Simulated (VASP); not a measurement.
Runs of VASP 6.6.1 on Cu5Mo. The structure is that of space group P-6m2 (No. 187), or close to it. The cells are those of the table. 

| task | spin | cell | k mesh | cutoff (eV) | smearing | gap on the mesh (eV) | pressure (GPa) | largest force (eV/Å) |
| --- | --- | --- | --- | --- | --- | --- | --- | --- |
| single point | off | a = 4.116, b = 4.116, c = 6.901 Å, angles 90.0, 90.0, 120.0°, 6 atoms | 5 × 5 × 3 | 600 | gaussian 0.2 eV | none | 1.2 | (b) |
| relaxation of cell and atoms | off | relaxed from a = 2.984, b = 2.984, c = 14.154 Å, angles 90.0, 90.0, 120.0°, 6 atoms | 6 × 6 × 2 | 600 | gaussian 0.2 eV | none | -0.4 | 0.01 |
| single point | off | a = 2.642, b = 2.642, c = 12.691 Å, angles 90.0, 90.0, 120.0°, 6 atoms | 6 × 6 × 2 | 600 | gaussian 0.2 eV | none | 0.6 | (a) |
| single point | collinear, ferromagnetic start | a = 2.640, b = 2.640, c = 12.706 Å, angles 90.0, 90.0, 120.0°, 6 atoms | 6 × 6 × 2 | 520 | gaussian 0.1 eV | none | 0.4 | 0.01 |

Alike in all rows: level PBE; potentials or basis VASP PAW PBE potentials, release 64 (Cu, Mo_sv).

Problem. Fill in the values left out.

Solution. (a) 0.02; (b) 0.05.

Caveats: some runs use coarse meshes; the relaxation stopped at a loose force limit of 0.08 eV/Å, so its end isn't a converged minimum (some runs).

A k mesh can miss the band edges, and the runs leave out spin-orbit coupling on Mo.

A gap of «none» marks levels without a gap at the run's occupations.

Wall-clock times with 6 atoms in the input: PBE single point (3 runs), 38 to 89 s each; PBE cell relaxation, 9.9 min. They ran on one MPI rank of Intel Xeon 6975P-C (Granite Rapids). Launch command: `mpirun -np 1 vasp_std > vasp.out`. The times give a sense of scale, and aren't a controlled comparison. The hosts were shared with other jobs.
